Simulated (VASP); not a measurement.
# TbCuH3 (I4mm) in VASP: single point with PBE

Aim: the single point of TbCuH3 with PBE.

All numbers are computed with VASP 6.6.1; they aren't measurements. Logs are shortened: lines on timing, memory, paths and dates and some standing lists are left out, and cuts for length are marked.

### Step 1. The cell of the first run

The structure is tetragonal, space group I4mm (No. 107). Conventional cell: a = 3.637 Å, b = 3.637 Å, c = 8.870 Å, α = 90.00°, β = 90.00°, γ = 90.00°. Within 3.7 Å of Tb (site symmetry 4mm) lie 5 Cu at 2.76 to 3.43 Å and 13 H at 2.78 to 3.39 Å and 4 Tb at 3.64 Å. Within 2.8 Å of Cu (site symmetry 4mm) lie 5 H at 2.05 to 2.19 Å and 4 Tb at 2.76 Å. Within 2.9 Å of H (site symmetry 2mm) lie 6 H at 2.16 to 2.57 Å and 2 Cu at 2.19 Å and 4 Tb at 2.86 to 2.87 Å. H (site symmetry 4mm) has 1 Cu at 2.05 Å and 4 H at 2.16 Å and 4 Tb at 2.78 Å within 2.8 Å.

### Step 2. Single point, PBE

INCAR

```
PREC     = Accurate       # precision mode
ENCUT    = 600            # plane-wave cutoff, eV
EDIFF    = 1E-6           # SCF threshold, eV
ISMEAR   = -1             # smearing method
SIGMA    = 0.1            # smearing width, eV
LREAL    = F              # projectors in reciprocal space
LASPH    = T              # aspherical terms in the spheres
NELM     = 200            # most SCF steps
ALGO     = Normal         # electronic algorithm
ISIF     = 2              # what is computed and relaxed
LWAVE    = F              # write WAVECAR
LCHARG   = T              # write CHGCAR
GGA      = PE             # functional
LELF     = T              # ELF
LVHAR    = T            
NBANDS   = 24             # bands
GGA_COMPAT= F            
LMAXMIX  = 6              # l up to which the mixer works
```

KPOINTS

```
Automatic mesh
0
Gamma
  6 6 6
```

POSCAR

```
TbCuH3
1.0
    0.0000000000      3.6366733500      0.0000000000
    3.6366733500      0.0000000000      0.0000000000
    1.8183371700      1.8183371700     -4.4350323700
Tb Cu H
1 1 3
Direct
    0.1336000000      0.1336000000      0.7328000000
    0.5204000000      0.5204000000      0.9592000000
    0.8827000000      0.3827000000      0.2346000000
    0.3827000000      0.8827000000      0.2346000000
    0.7515000000      0.7515000000      0.4970000000
```

Potentials or basis: VASP PAW PBE potentials, release 64 (Tb, Cu, H).

Launch:

```bash
cat potpaw_PBE.64/Tb/POTCAR potpaw_PBE.64/Cu/POTCAR potpaw_PBE.64/H/POTCAR > POTCAR
mpirun -np 1 vasp_std > vasp.out
```

OUTCAR:

```text
PREC = Accurate
   ENCUT = 600
   EDIFF = 1E-6
   ISMEAR = -1
   LREAL = F
   LASPH = T
   NELM = 200
   ISIF = 2
   GGA = PE

 ion  position               nearest neighbor table
   1  0.134  0.134  0.733-   2 2.76   2 2.76   2 2.76   2 2.76
   2  0.520  0.520  0.959-   1 2.76   1 2.76   1 2.76   1 2.76
   3  0.883  0.383  0.235-
   4  0.383  0.883  0.235-
   5  0.752  0.752  0.497-

  LATTYP: Found a body centered tetragonal cell.
 ALAT       =     3.6366733500
 C/A-ratio  =     2.4390600657

  Lattice vectors:

 A1 = (  -1.8183371700,   1.8183361800,   4.4350323700)
 A2 = (   1.8183361800,  -1.8183371700,   4.4350323700)
 A3 = (   1.8183371700,   1.8183371700,  -4.4350323700)

Analysis of symmetry for initial positions (statically):
=====================================================================
 Subroutine PRICEL returns:
 Original cell was already a primitive cell.

 Routine SETGRP: Setting up the symmetry group for a
 body centered tetragonal supercell.

 Subroutine GETGRP returns: Found  8 space group operations
 (whereof  8 operations were pure point group operations)
 out of a pool of 16 trial point group operations.

The static configuration has the point symmetry C_4v.

Analysis of symmetry for dynamics (positions and initial velocities):
=====================================================================
 Subroutine PRICEL returns:
 Original cell was already a primitive cell.

 Routine SETGRP: Setting up the symmetry group for a
 body centered tetragonal supercell.

 Subroutine GETGRP returns: Found  8 space group operations
 (whereof  8 operations were pure point group operations)
 out of a pool of 16 trial point group operations.

The dynamic configuration has the point symmetry C_4v.

 Subroutine INISYM returns: Found  8 space group operations
 (whereof  8 operations are pure point group operations),
 and found     1 'primitive' translations

----------------------------------------------------------------------------------------

                                     Primitive cell

  volume of cell :      58.6550

  direct lattice vectors                    reciprocal lattice vectors
     0.000000000  3.636673350  0.000000000     0.000000000  0.274976580  0.112738779
     3.636673350  0.000000000  0.000000000     0.274976580  0.000000000  0.112738779
     1.818337170  1.818337170 -4.435032370     0.000000000  0.000000000 -0.225477497

  length of vectors
     3.636673350  3.636673350  5.126618013     0.297190430  0.297190430  0.225477497

  position of ions in fractional coordinates (direct lattice)
     0.133600000  0.133600000  0.732800000
     0.520400000  0.520400000  0.959200000
     0.882700000  0.382700000  0.234600000
     0.382700000  0.882700000  0.234600000
     0.751500000  0.751500000  0.497000000

  ion indices of the primitive-cell ions
   primitive index   ion index
                 1           1
                 2           2
                 3           3
                 4           4
                 5           5

----------------------------------------------------------------------------------------

 KPOINTS: Automatic mesh

Automatic generation of k-mesh.
 Grid dimensions read from file:
 generate k-points for:    6    6    6

 Generating k-lattice:

  Cartesian coordinates                     Fractional coordinates (reciprocal lattice)
     0.000000000  0.045829430  0.018789797     0.166666667  0.000000000  0.000000000
     0.045829430  0.000000000  0.018789797     0.000000000  0.166666667  0.000000000
     0.000000000  0.000000000 -0.037579583     0.000000000  0.000000000  0.166666667

  Length of vectors
     0.049531738  0.049531738  0.037579583

  Shift w.r.t. Gamma in fractional coordinates (k-lattice)
     0.000000000  0.000000000  0.000000000

 Subroutine IBZKPT returns following result:
 ===========================================

 Found     30 irreducible k-points:

 Following reciprocal coordinates:
            Coordinates               Weight
  0.000000  0.000000  0.000000      1.000000
  0.166667  0.000000  0.000000      8.000000
  0.333333  0.000000  0.000000      8.000000
  0.500000  0.000000  0.000000      4.000000
  0.166667  0.166667  0.000000      8.000000
  0.333333  0.166667 -0.000000     16.000000
[... 16 lines left out ...]
 -0.333333 -0.333333  0.166667      4.000000
 -0.166667 -0.333333  0.166667     16.000000
 [... further k-points ...]
   k-points           NKPTS =     30   k-points in BZ     NKDIM =     30   number of bands    NBANDS=     24
   number of dos      NEDOS =    301   number of ions     NIONS =      5
   total plane-waves  NPLWV =  37800
   dimension x,y,z NGX =    30 NGY =   30 NGZ =   42
   dimension x,y,z NGXF=    60 NGYF=   60 NGZF=   84
   ions per type =               1   1   3
   NGX,Y,Z   is equivalent  to a cutoff of  13.71, 13.71, 13.62 a.u.
   NGXF,Y,Z  is equivalent  to a cutoff of  27.43, 27.43, 27.24 a.u.
 SYSTEM =  unknown system
   PREC   = accura    normal or accurate (medium, high low for compatibility)
   ISTART =      0    job   : 0-new  1-cont  2-samecut
   ICHARG =      2    charge: 1-file 2-atom 10-const
   ISPIN  =      1    spin polarized calculation?
   LNONCOLLINEAR =      F non collinear calculations
   LSORBIT =      F    spin-orbit coupling
   LASPH  =      T    aspherical Exc in radial PAW
   ENCUT  =  600.0 eV  44.10 Ry    6.64 a.u.   7.26  7.26 10.24*2*pi/ulx,y,z
   NELM   =    200;   NELMIN=  2; NELMDL= -5     # of ELM steps
   EDIFF  = 0.1E-05   stopping-criterion for ELM
   LREAL  =      F    real-space projection
   EDIFFG = 0.1E-04   stopping-criterion for IOM
   NSW    =      0    number of steps for IOM
   IBRION =     -1    ionic relax: 0-MD 1-quasi-New 2-CG
   NFREE  =      0    steps in history (QN), initial steepest desc. (CG)
   ISIF   =      2    stress and relaxation
   ISYM   =      2    0-nonsym 1-usesym 2-fastsym
   POTIM  = 0.5000    time-step for ionic-motion
   TEBEG  =    0.0;   TEEND  =   0.0 temperature during run
   PSTRESS=    0.0 pullay stress
   NELECT =      33.0000    total number of electrons
   NUPDOWN=      -1.0000    fix difference up-down
   EMIN   =  10.00;   EMAX   =-10.00  energy-range for DOS
   EFERMI =   0.00;   METHOD = LEGACY
   ISMEAR =    -1;   SIGMA  =   0.10  broadening in eV -4-tet -1-fermi 0-gaus
   EFERMI_NEDOS =   21; number of points for ismear=-14 and -15
   IALGO  =     38    algorithm
   IMIX   =      4    mixing-type and parameters
     AMIX     =   0.40;   BMIX     =  1.00
     AMIX_MAG =   1.60;   BMIX_MAG =  1.00
  volume/ion in A,a.u.               =      11.73        79.16
  Fermi-wavevector in a.u.,A,eV,Ry     =   1.351484  2.553935 24.851176  1.826510
  Thomas-Fermi vector in A             =   2.478902
   LORBIT       =      0    0 simple, 1 ext, 2 COOP (PROOUT), +10 PAW based schemes
   GGA     = PE    functional components
   LHFCALC =     F    Hartree Fock is set to
   AEXX    =    0.0000 exact exchange contribution
   IVDW    =     0    specifies the selected vdW correction
   LEPSILON=     F    determine dielectric tensor
   LRPA    =     F    only Hartree local field effects (RPA)
 non-spin polarized calculation
  energy-cutoff  :      600.00
  volume of cell :       58.66
 maximum number of plane-waves:      1974
 NGX is ok and might be reduce to    30

 number of electron      33.0000000 magnetization

 Free energy of the ion-electron system (eV)
  ---------------------------------------------------
  ext. energy  EPLUGINS =         0.00000000
  ---------------------------------------------------
  free energy    TOTEN  =       -17.54165773 eV

  energy without entropy =      -16.72932848  energy(sigma->0) =      -17.13549311

 E-fermi :   2.9753     XC(G=0): -10.2694

 val. band max:        2.9749772713   @ k =   0.3333   0.1667  -0.0000
 cond. band min:       2.9775586932   @ k =  -0.1667  -0.1667   0.1667
 fundamental gap:      0.0025814218
 Fermi energy:         2.9752555234

 k-point     1 :       0.0000    0.0000    0.0000
  band No.  band energies     occupation
      1     -40.7646      2.00000
      2     -17.9454      2.00000
      3     -17.8284      2.00000
      4     -17.8284      2.00000
      5      -5.1694      2.00000
      6      -1.2399      2.00000
[... 16 lines left out ...]
     23       5.8737      0.00000
     24       8.5897      0.00000

 k-point     2 :       0.1667    0.0000    0.0000
  band No.  band energies     occupation
      1     -40.7593      2.00000
      2     -17.9467      2.00000
      3     -17.9310      2.00000
      4     -17.8203      2.00000
      5      -4.7456      2.00000
      6      -1.2081      2.00000
[... 16 lines left out ...]
     23       7.0826      0.00000
     24       7.5587      0.00000

 k-point     3 :       0.3333    0.0000    0.0000
  band No.  band energies     occupation
      1     -40.7488      2.00000
      2     -18.1581      2.00000
      3     -17.9179      2.00000
      4     -17.8041      2.00000
      5      -3.6504      2.00000
      6      -1.5149      2.00000
[... 16 lines left out ...]
     23       7.4006      0.00000
     24       7.4980      0.00000

 k-point     4 :       0.5000    0.0000    0.0000
  band No.  band energies     occupation
      1     -40.7436      2.00000
      2     -18.2618      2.00000
      3     -17.9088      2.00000
      4     -17.7960      2.00000
      5      -2.5607      2.00000
      6      -2.1644      2.00000
[... 16 lines left out ...]
     23       7.5252      0.00000
     24       7.7969      0.00000

 k-point     5 :       0.1667    0.1667    0.0000
  band No.  band energies     occupation
      1     -40.7541      2.00000
      2     -17.9470      2.00000
      3     -17.9246      2.00000
      4     -17.9205      2.00000
      5      -4.2570      2.00000
      6      -1.1488      2.00000
[... 16 lines left out ...]
     23       7.3287      0.00000
     24       7.5075      0.00000

 k-point     6 :       0.3333    0.1667   -0.0000
  band No.  band energies     occupation
      1     -40.7438      2.00000
      2     -18.1420      2.00000
      3     -17.9144      2.00000
      4     -17.9053      2.00000
      5      -3.2394      2.00000
      6      -1.4145      2.00000
[... 16 lines left out ...]
     23       6.4427      0.00000
     24       7.5419      0.00000
[... 379 lines left out ...]
 k-point    21 :       0.5000    0.5000    0.1667
  band No.  band energies     occupation
      1     -40.7242      2.00000
      2     -18.1876      2.00000
      3     -18.1833      2.00000
      4     -17.8668      2.00000
      5      -1.9900      2.00000
      6      -1.3562      2.00000
[... 16 lines left out ...]
     23       5.9810      0.00000
     24       8.1050      0.00000

 k-point    22 :      -0.1667    0.5000    0.1667
  band No.  band energies     occupation
      1     -40.7387      2.00000
      2     -18.2427      2.00000
      3     -17.8999      2.00000
      4     -17.8954      2.00000
      5      -2.4730      2.00000
      6      -1.9574      2.00000
[... 16 lines left out ...]
     23       6.9606      0.00000
     24       7.7052      0.00000

 k-point    23 :      -0.3333   -0.3333    0.1667
  band No.  band energies     occupation
      1     -40.7339      2.00000
      2     -18.1135      2.00000
      3     -18.1030      2.00000
      4     -17.8947      2.00000
      5      -2.3608      2.00000
      6      -1.4972      2.00000
[... 16 lines left out ...]
     23       5.9857      0.00000
     24       7.4745      0.00000

 k-point    24 :      -0.1667   -0.3333    0.1667
  band No.  band energies     occupation
      1     -40.7437      2.00000
      2     -18.1419      2.00000
      3     -17.9216      2.00000
      4     -17.9073      2.00000
      5      -2.8701      2.00000
      6      -1.5478      2.00000
[... 16 lines left out ...]
     23       6.4759      0.00000
     24       7.3716      0.00000

 [... further k-points ...]

------------------------ aborting loop because EDIFF is reached ----------------------------------------

  FORCE on cell =-STRESS in cart. coord.  units (eV):
  Direction    XX          YY          ZZ          XY          YZ          ZX
  --------------------------------------------------------------------------------------
  -------------------------------------------------------------------------------------
  Total        0.4121346      0.4121346     -8.3728545     -0.0000000      0.0000009      0.0000009
  in kB       11.2575612     11.2575612   -228.7066246     -0.0000000      0.0000255      0.0000255
  external PRESSURE =     -68.7305007 kB  Pullay stress =       0.0000000 kB

 VOLUME and BASIS-vectors are now :
 -----------------------------------------------------------------------------
  energy-cutoff  :      600.00
  volume of cell :       58.66
      direct lattice vectors                 reciprocal lattice vectors
     0.000000000  3.636673350  0.000000000     0.000000000  0.274976580  0.112738779
     3.636673350  0.000000000  0.000000000     0.274976580  0.000000000  0.112738779
     1.818337170  1.818337170 -4.435032370     0.000000000  0.000000000 -0.225477497

 POSITION                                       TOTAL-FORCE (eV/Angst)
 -----------------------------------------------------------------------------------
      1.81834      1.81834     -3.24999        -0.000000     -0.000000      1.302344
      3.63667      3.63667     -4.25408         0.000000      0.000000     -1.406761
      1.81834      3.63667     -1.04046        -0.000000     -0.000000      0.899209
      3.63667      1.81834     -1.04046        -0.000000     -0.000000      0.899209
      3.63667      3.63667     -2.20421         0.000000      0.000000     -1.694001
 -----------------------------------------------------------------------------------
    total drift:                                0.000012      0.000012      0.001079

  FREE ENERGIE OF THE ION-ELECTRON SYSTEM (eV)
  ---------------------------------------------------
  free  energy   TOTEN  =       -17.5416577341 eV

  energy  without entropy=      -16.7293284835  energy(sigma->0) =      -17.13549311
```

It took 3.3 min on 1 thread of Intel Xeon 8481C, shared host; peak memory 0.23 GiB.

Results:

| Item | Value |
| --- | --- |
| Free energy | -17.5417 eV |
| Pressure | -6.9 GPa |
| Largest force | 1.694 eV/Å |
| Band gap on the k mesh | zero (an odd number of electrons rules out a gap without spin polarisation) |

Forces on the atoms (eV/Å):
```
Tb   0.000  0.000  1.302
Cu   0.000  0.000 -1.407
H    0.000  0.000  0.899
H    0.000  0.000  0.899
H    0.000  0.000 -1.694
```

Stress tensor (GPa, compression positive):
```
  1.13   0.00   0.00
  0.00   1.13   0.00
  0.00   0.00 -22.87
```

Caveat: the stress differs along the axes, from -23 to 1 GPa; spin-orbit coupling is left out, which moves the levels of the heavy elements; an odd number of electrons without spin polarisation forces a metal; a magnetic or distorted state may lie lower; semilocal functionals describe open f shells poorly, which spoils levels, moments and volumes.
